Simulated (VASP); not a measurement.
Write the native input for VASP 6.6.1 that does the following.

```yaml
Task: single point
Functional: PBE
Potentials_or_basis: VASP PAW PBE potentials, release 64 (Ba_sv, Zr_sv, O)
Cutoff: 600 eV
k_mesh: 4 × 4 × 4
Occupations: gaussian, width 0.1 eV
Spin: no spin polarisation
Dipole_correction: no
Further_INCAR_settings: ALGO = Normal; EDIFF = 1e-06; NBANDS = 28
```

The structure of BaZrO3 lies in POSCAR:

```
BaZrO3
1.0
    4.2266940005      0.0000000000      0.0000000000
    0.0000000000      4.2266940005      0.0000000000
    0.0000000000      0.0000000000      4.2266940005
Ba Zr O
1 1 3
Direct
    0.0000000000      0.0000000000      0.0000000000
    0.5000000000      0.5000000000      0.5000000000
    0.0000000000      0.5000000000      0.5000000000
    0.5000000000      0.0000000000      0.5000000000
    0.5000000000      0.5000000000      0.0000000000
```

The input as run:

INCAR

```
SYSTEM = BaZrO3
ALGO = Normal
EDIFF = 1E-6
ENCUT = 600
GGA = PE
GGA_COMPAT = .FALSE.
ISIF = 2
ISMEAR = 0
LASPH = .TRUE.
LCHARG = .FALSE.
LREAL = .FALSE.
LWAVE = .FALSE.
NBANDS = 28
NELM = 120
PREC = Accurate
SIGMA = 0.1
```

KPOINTS

```
k-points
0
G
  4 4 4
  0 0 0
```

Potentials or basis: VASP PAW PBE potentials, release 64 (Ba_sv, Zr_sv, O).

Launch:

```sh
$ cat potpaw_PBE.64/Ba_sv/POTCAR potpaw_PBE.64/Zr_sv/POTCAR potpaw_PBE.64/O/POTCAR > POTCAR
$ mpirun -np 1 vasp_std > vasp.out
```

Results of the run:

| Quantity | Value |
| --- | --- |
| Pressure | 0.9 GPa |
| Band gap on the k mesh | 3.13 eV (least direct gap 3.38 eV) |

Caveat: spin-orbit coupling is left out, which moves the levels of the heavy elements.

It took 24 s on 1 thread of Intel Xeon 8481C, on a shared host, peak memory 0.21 GiB.
